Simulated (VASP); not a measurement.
Here is a VASP 6.6.1 calculation.

POSCAR

```
SiO2
1.0
    4.9326657900      0.0000000000      0.0000000000
   -2.4663328900      4.2718105900      0.0000000000
    0.0000000000      0.0000000000      5.4338484300
Si O
3 6
Direct
    0.4677000000      0.0000000000      0.6667000000
    0.0000000000      0.4677000000      0.3333700000
    0.5323000000      0.5323000000      0.0000300000
    0.4132000000      0.2708000000      0.7836000000
    0.7292000000      0.1424000000      0.4502700000
    0.8576000000      0.5868000000      0.1169300000
    0.2708000000      0.4132000000      0.2164000000
    0.1424000000      0.7292000000      0.5497300000
    0.5868000000      0.8576000000      0.8830700000
```

Contents of INCAR.step1:

```
ALGO = Normal
EDIFF = 1E-5
ENCUT = 660
GGA = PE
GGA_COMPAT = F
ISMEAR = 1
LASPH = T
LCHARG = F
LREAL = F
LWAVE = T
NBANDS = 34
NELM = 120
PREC = Accurate
SIGMA = 0.0464
```

The input INCAR.step2:

```
ALGO = Normal
EDIFF = 1E-6
ENCUT = 660
GGA_COMPAT = F
ISIF = 2
ISMEAR = 1
ISTART = 1
LASPH = T
LCHARG = F
LMIXTAU = T
LREAL = F
LWAVE = F
METAGGA = R2SCAN
NBANDS = 34
NELM = 120
PREC = Accurate
SIGMA = 0.0464
```

File KPOINTS:

```
k-points
0
Gamma
  4 4 4
```

Potentials or basis: VASP PAW PBE potentials, release 64 (Si, O).

The run is started by

```bash
$ cat potpaw_PBE.64/Si/POTCAR potpaw_PBE.64/O/POTCAR > POTCAR
$ cp INCAR.step1 INCAR
$ mpirun -np 1 vasp_std > vasp.out
$ cp INCAR.step2 INCAR
$ mpirun -np 1 vasp_std > vasp.out
```

(1) Predict the pressure.

(2) Predict the largest force.

Answers

(1) -2.4 GPa.

(2) 0.137 eV/Å.

Caveat: the PAW data sets were made with another functional, which shifts forces and pressure a little.

Timing: the r2SCAN single point behind this (9 atoms in its input) needed 7.4 min of wall time on one MPI rank of virtual AMD Turin. The host was shared with other jobs, which can slow a run.
